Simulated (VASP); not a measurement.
# Ge in VASP: single point with PBEsol

Aim: the single point of Ge with PBEsol.

All numbers are computed with VASP 6.6.1; they aren't measurements. Logs are shortened: lines on timing, memory, paths and dates and some standing lists are left out, and cuts for length are marked.

## Step 1: The cell of the first run

The cell holds a slab with vacuum, 6 atoms: a = 4.013 Å, b = 4.013 Å, c = 24.373 Å, α = 90.00°, β = 90.00°, γ = 120.00°.

## Step 2: Single point, PBEsol

Input file INCAR:

```
PREC     = Accurate       # precision mode
ENCUT    = 520            # plane-wave cutoff, eV
EDIFF    = 1E-7           # SCF threshold, eV
ISMEAR   = 0              # smearing method
SIGMA    = 0.1            # smearing width, eV
LREAL    = False          # projectors in reciprocal space
LASPH    = True           # aspherical terms in the spheres
NELM     = 100            # most SCF steps
ALGO     = Normal         # electronic algorithm
ISIF     = 2              # what is computed and relaxed
LWAVE    = False          # write WAVECAR
LCHARG   = False          # write CHGCAR
LDIPOL   = True         
IDIPOL   = 3            
DIPOL    = 0.5 0.5 0.501
GGA      = PS             # functional
NBANDS   = 51             # bands
```

Input file KPOINTS:

```
Automatic mesh
0
Gamma
  9 9 1
```

Input file POSCAR:

```
Ge
1.0
    4.0133694115      0.0000000000      0.0000000000
   -2.0066847058      3.4756798652      0.0000000000
    0.0000000000      0.0000000000     24.3730304057
Ge
6
Direct
    0.3333333333      0.6666666667      0.3487461288
    0.0000000000      0.0000000000      0.3823581001
    0.0000000000      0.0000000000      0.4831940143
    0.6666666667      0.3333333333      0.5167498375
    0.6666666667      0.3333333333      0.6205907533
    0.3333333333      0.6666666667      0.6523556839
```

Potentials or basis: VASP PAW PBE potentials, release 64 (Ge_d).

Run with:

```console
$ cat potpaw_PBE.64/Ge_d/POTCAR > POTCAR
$ mpirun -np 1 vasp_std > vasp.out
```

OUTCAR:

```text
PREC = Accurate
   ENCUT = 520
   EDIFF = 1E-7
   ISMEAR = 0
   LREAL = False
   LASPH = True
   NELM = 100
   ISIF = 2
   GGA = PS

 ion  position               nearest neighbor table
   1  0.333  0.667  0.349-   2 2.46   2 2.46   2 2.46
   2  0.000  0.000  0.382-   1 2.46   1 2.46   1 2.46   3 2.46
   3  0.000  0.000  0.483-   4 2.46   4 2.46   4 2.46   2 2.46
   4  0.667  0.333  0.517-   3 2.46   3 2.46   3 2.46   5 2.53
   5  0.667  0.333  0.621-   6 2.44   6 2.44   6 2.44   4 2.53
   6  0.333  0.667  0.652-   5 2.44   5 2.44   5 2.44

  LATTYP: Found a hexagonal cell.
 ALAT       =     4.0133694115
 C/A-ratio  =     6.0729596274

  Lattice vectors:

 A1 = (   4.0133694115,   0.0000000000,   0.0000000000)
 A2 = (  -2.0066847058,   3.4756798652,   0.0000000000)
 A3 = (   0.0000000000,   0.0000000000,  24.3730304057)

Analysis of symmetry for initial positions (statically):
=====================================================================
 Subroutine PRICEL returns:
 Original cell was already a primitive cell.

 Routine SETGRP: Setting up the symmetry group for a
 hexagonal supercell.

 Subroutine GETGRP returns: Found  6 space group operations
 (whereof  6 operations were pure point group operations)
 out of a pool of 24 trial point group operations.

The static configuration has the point symmetry C_3v.

Analysis of symmetry for dynamics (positions and initial velocities):
=====================================================================
 Subroutine PRICEL returns:
 Original cell was already a primitive cell.

 Routine SETGRP: Setting up the symmetry group for a
 hexagonal supercell.

 Subroutine GETGRP returns: Found  6 space group operations
 (whereof  6 operations were pure point group operations)
 out of a pool of 24 trial point group operations.

The dynamic configuration has the point symmetry C_3v.

 Subroutine INISYM returns: Found  6 space group operations
 (whereof  6 operations are pure point group operations),
 and found     1 'primitive' translations

----------------------------------------------------------------------------------------

                                     Primitive cell

  volume of cell :     339.9840

  direct lattice vectors                    reciprocal lattice vectors
     4.013369412  0.000000000  0.000000000     0.249167195  0.143856747  0.000000000
    -2.006684706  3.475679865  0.000000000     0.000000000  0.287713495  0.000000000
     0.000000000  0.000000000 24.373030406     0.000000000  0.000000000  0.041028956

  length of vectors
     4.013369412  4.013369412 24.373030406     0.287713495  0.287713495  0.041028956

  position of ions in fractional coordinates (direct lattice)
     0.333333333  0.666666667  0.348746129
     0.000000000  0.000000000  0.382358100
     0.000000000  0.000000000  0.483194014
     0.666666667  0.333333333  0.516749838
     0.666666667  0.333333333  0.620590753
     0.333333333  0.666666667  0.652355684

  ion indices of the primitive-cell ions
   primitive index   ion index
                 1           1
                 2           2
                 3           3
                 4           4
                 5           5
                 6           6

----------------------------------------------------------------------------------------

 KPOINTS: Automatic mesh

Automatic generation of k-mesh.
 Grid dimensions read from file:
 generate k-points for:    9    9    1

 Generating k-lattice:

  Cartesian coordinates                     Fractional coordinates (reciprocal lattice)
     0.027685244  0.015984083  0.000000000     0.111111111  0.000000000  0.000000000
     0.000000000  0.031968166  0.000000000     0.000000000  0.111111111  0.000000000
     0.000000000  0.000000000  0.041028956     0.000000000  0.000000000  1.000000000

  Length of vectors
     0.031968166  0.031968166  0.041028956

  Shift w.r.t. Gamma in fractional coordinates (k-lattice)
     0.000000000  0.000000000  0.000000000

 Subroutine IBZKPT returns following result:
 ===========================================

 Found     12 irreducible k-points:

 Following reciprocal coordinates:
            Coordinates               Weight
  0.000000  0.000000  0.000000      1.000000
  0.111111 -0.000000  0.000000      6.000000
  0.222222  0.000000  0.000000      6.000000
  0.333333  0.000000  0.000000      6.000000
  0.444444  0.000000  0.000000      6.000000
  0.111111  0.111111  0.000000      6.000000
  0.222222  0.111111  0.000000     12.000000
  0.333333  0.111111  0.000000     12.000000
  0.444444  0.111111  0.000000      6.000000
  0.222222  0.222222  0.000000      6.000000
  0.333333  0.222222  0.000000     12.000000
  0.333333  0.333333  0.000000      2.000000
   k-points           NKPTS =     12   k-points in BZ     NKDIM =     12   number of bands    NBANDS=     51
   number of dos      NEDOS =    301   number of ions     NIONS =      6
   total plane-waves  NPLWV = 172800
   dimension x,y,z NGX =    30 NGY =   30 NGZ =  192
   dimension x,y,z NGXF=    60 NGYF=   60 NGZF=  384
   ions per type =               6
   NGX,Y,Z   is equivalent  to a cutoff of  12.43, 12.43, 13.10 a.u.
   NGXF,Y,Z  is equivalent  to a cutoff of  24.85, 24.85, 26.19 a.u.
 SYSTEM =  unknown system
   PREC   = accura    normal or accurate (medium, high low for compatibility)
   ISTART =      0    job   : 0-new  1-cont  2-samecut
   ICHARG =      2    charge: 1-file 2-atom 10-const
   ISPIN  =      1    spin polarized calculation?
   LNONCOLLINEAR =      F non collinear calculations
   LSORBIT =      F    spin-orbit coupling
   LASPH  =      T    aspherical Exc in radial PAW
   ENCUT  =  520.0 eV  38.22 Ry    6.18 a.u.   7.46  7.46 45.32*2*pi/ulx,y,z
   NELM   =    100;   NELMIN=  2; NELMDL= -5     # of ELM steps
   EDIFF  = 0.1E-06   stopping-criterion for ELM
   LREAL  =      F    real-space projection
   EDIFFG = 0.1E-05   stopping-criterion for IOM
   NSW    =      0    number of steps for IOM
   IBRION =     -1    ionic relax: 0-MD 1-quasi-New 2-CG
   NFREE  =      0    steps in history (QN), initial steepest desc. (CG)
   ISIF   =      2    stress and relaxation
   ISYM   =      2    0-nonsym 1-usesym 2-fastsym
   POTIM  = 0.5000    time-step for ionic-motion
   TEBEG  =    0.0;   TEEND  =   0.0 temperature during run
   PSTRESS=    0.0 pullay stress
   NELECT =      84.0000    total number of electrons
   NUPDOWN=      -1.0000    fix difference up-down
   EMIN   =  10.00;   EMAX   =-10.00  energy-range for DOS
   EFERMI =   0.00;   METHOD = LEGACY
   ISMEAR =     0;   SIGMA  =   0.10  broadening in eV -4-tet -1-fermi 0-gaus
   EFERMI_NEDOS =   21; number of points for ismear=-14 and -15
   IALGO  =     38    algorithm
   IMIX   =      4    mixing-type and parameters
     AMIX     =   0.40;   BMIX     =  1.00
     AMIX_MAG =   1.60;   BMIX_MAG =  1.00
  volume/ion in A,a.u.               =      56.66       382.39
  Fermi-wavevector in a.u.,A,eV,Ry     =   1.027263  1.941246 14.357819  1.055270
  Thomas-Fermi vector in A             =   2.161199
   LORBIT       =      0    0 simple, 1 ext, 2 COOP (PROOUT), +10 PAW based schemes
   GGA     = PS    functional components
   LHFCALC =     F    Hartree Fock is set to
   AEXX    =    0.0000 exact exchange contribution
   IVDW    =     0    specifies the selected vdW correction
   LEPSILON=     F    determine dielectric tensor
   LRPA    =     F    only Hartree local field effects (RPA)
 non-spin polarized calculation
 Gauss-broadening in eV      SIGMA  =   0.10
  energy-cutoff  :      520.00
  volume of cell :      339.98
 maximum number of plane-waves:      9205
 NGX is ok and might be reduce to    30

 dipolmoment           0.000000      0.000000      0.001111 electrons x Angstroem

 number of electron      84.0000056 magnetization

 dipolmoment           0.000000      0.000000     -0.004621 electrons x Angstroem

 Free energy of the ion-electron system (eV)
  ---------------------------------------------------
  ext. energy  EPLUGINS =         0.00000000
  ---------------------------------------------------
  free energy    TOTEN  =       -27.63768700 eV

  energy without entropy =      -27.61899128  energy(sigma->0) =      -27.62833914

 E-fermi :  -1.0463     XC(G=0):  -4.6492

 val. band max:       -1.0745300835   @ k =   0.2222   0.2222   0.0000
 cond. band min:      -1.0102501919   @ k =   0.3333   0.2222   0.0000
 fundamental gap:      0.0642798916
 Fermi energy:        -1.0462732454

 k-point     1 :       0.0000    0.0000    0.0000
  band No.  band energies     occupation
      1     -25.5315      2.00000
      2     -25.5315      2.00000
      3     -25.4949      2.00000
      4     -25.4806      2.00000
      5     -25.4698      2.00000
      6     -25.4698      2.00000
[... 43 lines left out ...]
     50       2.9711      0.00000
     51       3.0978      0.00000

 k-point     2 :       0.1111   -0.0000    0.0000
  band No.  band energies     occupation
      1     -25.5372      2.00000
      2     -25.5340      2.00000
      3     -25.5001      2.00000
      4     -25.4755      2.00000
      5     -25.4640      2.00000
      6     -25.4602      2.00000
[... 43 lines left out ...]
     50       3.0607      0.00000
     51       3.3762      0.00000

 k-point     3 :       0.2222    0.0000    0.0000
  band No.  band energies     occupation
      1     -25.5445      2.00000
      2     -25.5383      2.00000
      3     -25.5102      2.00000
      4     -25.4687      2.00000
      5     -25.4517      2.00000
      6     -25.4393      2.00000
[... 43 lines left out ...]
     50       3.7560      0.00000
     51       3.9458      0.00000
[... 379 lines left out ...]
 k-point    11 :       0.3333    0.2222    0.0000
  band No.  band energies     occupation
      1     -25.5550      2.00000
      2     -25.5410      2.00000
      3     -25.5322      2.00000
      4     -25.4406      2.00000
      5     -25.4263      2.00000
      6     -25.4190      2.00000
[... 43 lines left out ...]
     50       4.1378      0.00000
     51       4.7079      0.00000

 k-point    12 :       0.3333    0.3333    0.0000
  band No.  band energies     occupation
      1     -25.5583      2.00000
      2     -25.5397      2.00000
      3     -25.5351      2.00000
      4     -25.4427      2.00000
      5     -25.4224      2.00000
      6     -25.4116      2.00000
[... 43 lines left out ...]
     50       5.1918      0.00000
     51       5.2166      0.00000

------------------------ aborting loop because EDIFF is reached ----------------------------------------

 vacuum level on the upper side and lower side of the slab       (xc-potential included)        -0.116        -0.058

  FORCE on cell =-STRESS in cart. coord.  units (eV):
  Direction    XX          YY          ZZ          XY          YZ          ZX
  --------------------------------------------------------------------------------------
  -------------------------------------------------------------------------------------
  Total       -0.4718882     -0.4718882      0.8511862      0.0000000     -0.0000000     -0.0000000
  in kB       -2.2237772     -2.2237772      4.0112224      0.0000000     -0.0000000     -0.0000000
  external PRESSURE =      -0.1454440 kB  Pullay stress =       0.0000000 kB

 VOLUME and BASIS-vectors are now :
 -----------------------------------------------------------------------------
  energy-cutoff  :      520.00
  volume of cell :      339.98
      direct lattice vectors                 reciprocal lattice vectors
     4.013369412  0.000000000  0.000000000     0.249167195  0.143856747  0.000000000
    -2.006684706  3.475679865  0.000000000     0.000000000  0.287713495  0.000000000
     0.000000000  0.000000000 24.373030406     0.000000000  0.000000000  0.041028956

 POSITION                                       TOTAL-FORCE (eV/Angst)
 -----------------------------------------------------------------------------------
     -0.00000      2.31712      8.50000         0.000000      0.000000      0.092773
      0.00000      0.00000      9.31923        -0.000000     -0.000000     -0.483483
      0.00000      0.00000     11.77690         0.000000     -0.000000      0.388939
      2.00668      1.15856     12.59476         0.000000     -0.000000     -0.001951
      2.00668      1.15856     15.12568        -0.000000      0.000000      0.002671
     -0.00000      2.31712     15.89988        -0.000000     -0.000000      0.001051
 -----------------------------------------------------------------------------------
    total drift:                                0.000000      0.000000     -0.000277

  FREE ENERGIE OF THE ION-ELECTRON SYSTEM (eV)
  ---------------------------------------------------
  free  energy   TOTEN  =       -27.6376869982 eV

  energy  without entropy=      -27.6189912775  energy(sigma->0) =      -27.62833914

 vacuum level on the upper side and lower side of the slab         3.570         3.629
```

Wall time 3.9 min (1 thread of Intel Xeon 6975P-C (Granite Rapids), shared host); peak memory 0.46 GiB.

What came out:

```
Free energy            : -27.6377 eV
Largest force          : 0.483 eV/Å
Band gap on the k mesh : zero (bands 42 and 43 overlap by 0.12 eV)
```

Forces in eV/Å, atoms in the order of the input:
```
Ge   0.000  0.000  0.093
Ge   0.000  0.000 -0.483
Ge   0.000  0.000  0.389
Ge   0.000  0.000 -0.002
Ge   0.000  0.000  0.003
Ge   0.000  0.000  0.001
```

Levels at points of the mesh, in eV from the Fermi level:
```tsv
k point	band 40	band 41	band 42	band 43	band 44	band 45
(0.00, 0.00, 0.00)	-0.32	0.16	0.16	0.57	0.88	1.31
```

Caveat: the PAW data sets were made with another functional, which shifts forces and pressure a little.

The gap in the log of VASP goes by the Fermi energy; the results here count the filled bands.